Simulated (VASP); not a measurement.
BeZnTeSe, 4 atoms in the cell. The typed cell holds 4 atoms: a = 3.983 Å, b = 5.633 Å, c = 3.966 Å, α = 90.00°, β = 90.00°, γ = 90.00°. 

| Property | Result |
| --- | --- |
| Program | VASP 6.6.1 |
| Task | single point |
| Functional | PBEsol |
| Potentials or basis | VASP PAW PBE potentials, release 64 (Zn, Te, Be, Se) |
| Cutoff | 520 eV |
| k mesh | 4 × 3 × 4 |
| Occupations | fermi-dirac, width 0.05 eV |
| Spin | no spin polarisation |
| Dipole correction | no |
| Further INCAR settings | ALGO = Normal; EDIFF = 1e-06; NBANDS = 21 |

Potentials or basis: VASP PAW PBE potentials, release 64 (Zn, Te, Be, Se).

The run is started by

```bash
$ cat potpaw_PBE.64/Zn/POTCAR potpaw_PBE.64/Te/POTCAR potpaw_PBE.64/Be/POTCAR potpaw_PBE.64/Se/POTCAR > POTCAR
$ mpirun -np 1 vasp_std > vasp.out
```

Hardware: 1 thread of Intel Xeon 8481C, on a shared host.

Q: Estimate the wall time of this run.

A: Wall time 39 s on 1 thread of Intel Xeon 8481C, on a shared host, peak memory 0.22 GiB. Counts: scf iterations 13, k points 26.
